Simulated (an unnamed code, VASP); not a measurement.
One calculation of SnS2, two programs

INCAR

```
PREC     = Accurate       # precision mode
ENCUT    = 400            # plane-wave cutoff, eV
EDIFF    = 1E-6           # SCF threshold, eV
ISMEAR   = 0              # smearing method
SIGMA    = 0.02           # smearing width, eV
LREAL    = F              # projectors in reciprocal space
LASPH    = T              # aspherical terms in the spheres
NELM     = 120            # most SCF steps
ALGO     = Normal         # electronic algorithm
ISIF     = 2              # what is computed and relaxed
LWAVE    = F              # write WAVECAR
LCHARG   = F              # write CHGCAR
LDIPOL   = T            
IDIPOL   = 3            
DIPOL    = 0.5 0.5 0.500
GGA      = PE             # functional
IVDW     = 12             # dispersion correction
NBANDS   = 20             # bands
GGA_COMPAT= F            
NELMDL   = -8
```

The input KPOINTS:

```
Automatic mesh
0
Gamma
  9 9 1
```

The input POSCAR:

```
SnS2
1.0
    3.4450000000      0.0000000000      0.0000000000
   -1.7225000000      2.9834575160      0.0000000000
    0.0000000000      0.0000000000     31.9155374534
S Sn
2 1
Direct
    0.0000000000      0.0000000000      0.4571355553
    0.6666666667      0.3333333333      0.5428931586
    0.3333333333      0.6666666667      0.5000146772
```

Input for the unnamed code:

```yaml
crystal:
  lattice:
    - [3.445, 0.0, 0.0]
    - [-1.7225, 2.983457516, 0.0]
    - [0.0, 0.0, 31.9155374534]
  atoms:
    - { symbol: S, position: [0.0, 0.0, 0.4571355553] }
    - { symbol: Sn, position: [0.3333333333, 0.6666666667, 0.5000146772] }
    - { symbol: S, position: [0.6666666667, 0.3333333333, 0.5428931586] }
  periodic: [true, true, false]
basis:
  ecutwfc: 420
kpoints:
  mp_grid: { grid: [9, 9, 1] }
hamiltonian:
  xc: pbe
  dispersion: d3bj
scf:
  occupations: { method: gaussian, width: 0.02 }
output:
  forces: true
  stress: true
  eigenvalues: true
```

Alike in both runs: task single point; functional PBE; dispersion D3(BJ); k mesh 9 × 9 × 1; occupations gaussian, width 0.02 eV; no spin polarisation.

```csv
,VASP,unnamed code
version,VASP 6.6.1,unnamed code
potentials or method,"VASP PAW PBE potentials, release 64 (S, Sn_d), cutoff 400 eV","scalar-relativistic, plane waves, PAW"
valence electrons in the cell,26,26
```

```csv
,VASP,unnamed code,unnamed code less VASP
gap on the k mesh at the Fermi level (eV),2.09,2.09,-0.001
least direct gap on the mesh (eV),2.37,2.37,-0.001
rms of the force components (eV/Å),1.377,1.382,+0.0058
```

The unnamed code's warnings: structure snapped to symmetry.

How long it took:

- unnamed code: 3.9 s of wall time on 1 thread of an Intel Xeon Platinum 8488C (Sapphire Rapids), started by `dft run input.yaml --threads 1 --pin off --max-ram 3072MiB --backend cpu --events-out ev --progress --plain --runs-dir out`.

Each run was timed once on a shared host, so it is rough. A run may also have computed things that aren't shown. The unnamed code was a development build. These times show the scale of the cost.
